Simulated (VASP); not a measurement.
Runs of VASP 6.6.1 on C. The cells are those of the table. 

```tsv
cell	pressure (GPa)	largest force (eV/Å)
a = 2.445, b = 2.445, c = 9.976 Å, angles 84.1, 85.3, 60.0°, 6 atoms	0.8	0.03
a = 2.445, b = 2.445, c = 9.951 Å, angles 85.3, 87.7, 60.0°, 6 atoms	0.9	0.03
a = 2.445, b = 2.445, c = 9.926 Å, angles 87.6, 88.8, 60.0°, 6 atoms	0.8	0.01
a = 2.445, b = 2.445, c = 10.223 Å, angles 77.3, 78.5, 60.0°, 6 atoms	(a)	0.05
```

Alike in all rows: task single point; level LDA; potentials or basis VASP PAW LDA potentials, release 64 (C); no spin polarisation; k mesh 12 × 12 × 3; cutoff (eV) 520; smearing gaussian 0.05 eV.

Problem. Fill in the values left out.

Solution. (a) 1.0.

Run times: 4 timed runs behind this (LDA single point; inputs of 6 atoms) took 3.1 to 3.4 min of wall time each, on one MPI rank of AMD EPYC 9755. The hosts were shared with other jobs, which can slow a run.
